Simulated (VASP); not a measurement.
Wanted: the native input for a VASP 6.6.1 run.

| Quantity | Value |
| --- | --- |
| Task | relaxation of the atoms |
| Functional | PBEsol |
| Dispersion | D3(BJ) |
| Potentials or basis | VASP PAW PBE potentials, release 64 (S, W_sv, Se, Ga_d, N) |
| Cutoff | 520 eV |
| k mesh | 12 × 12 × 1 |
| Occupations | gaussian, width 0.04 eV |
| Spin | no spin polarisation |
| Dipole correction | yes |
| Further INCAR settings | ALGO = Normal; EDIFF = 1e-07; NELMDL = -8; IBRION = 2; EDIFFG = -0.006; NSW = 90 |
| Atoms held along some axes (from 0) | atom 0 along a and b; atom 3 along a and b |

The structure of GaWSeSN (an interface model) lies in POSCAR:

```
GaWSeSN
1.0
    3.1813364915      0.0000000000      0.0000000000
   -1.5906682458      2.7551182115      0.0000000000
    0.0000000000      0.0000000000     21.4000000000
S W Se Ga N
1 1 1 1 1
Selective dynamics
Direct
    0.6666670000      0.3333330000      0.3504672897  F F T
    0.3333330000      0.6666670000      0.4219626168  T T T
    0.6666670000      0.3333330000      0.5000000000  T T T
    0.3333330000      0.6666670000      0.6495327103  F F T
    0.0000000000      0.0000000000      0.6495327103  T T T
```

These files were run (other wordings do the same):

INCAR

```
SYSTEM = GaWSeSN
  PREC = Accurate
  ENCUT = 520
  EDIFF = 1E-7
  ISMEAR = 0
  SIGMA = 0.04
  LREAL = .False.
  LASPH = .True.
  NELM = 120
  ALGO = Normal
  ISIF = 2
  LWAVE = .False.
  LCHARG = .False.
  LDIPOL = .True.
  IDIPOL = 3
  DIPOL = 0.5 0.5 0.514
  GGA = PS
  IVDW = 12
  IBRION = 2
  NSW = 90
  EDIFFG = -0.006
  GGA_COMPAT = .False.
  NELMIN = 4
  NELMDL = -8
```

KPOINTS

```
regular mesh
0
Gamma
  12 12 1
  0 0 0
```

Potentials or basis: VASP PAW PBE potentials, release 64 (S, W_sv, Se, Ga_d, N).

The run is started by

```console
$ cat potpaw_PBE.64/S/POTCAR potpaw_PBE.64/W_sv/POTCAR potpaw_PBE.64/Se/POTCAR potpaw_PBE.64/Ga_d/POTCAR potpaw_PBE.64/N/POTCAR > POTCAR
$ mpirun -np 1 vasp_std > vasp.out
```

It gave:

The energy gained by relaxing is 4.9 meV/atom, the ionic steps are 24 and the band gap on the k mesh is 1.77 eV (least direct gap 1.87 eV). The dispersion energy per atom is -0.252 eV.

Caveat: spin-orbit coupling is left out, which moves the levels of the heavy elements.

Run time: 30 min on 1 thread of Intel Xeon 8259CL, on a shared host, peak memory 0.4 GiB.
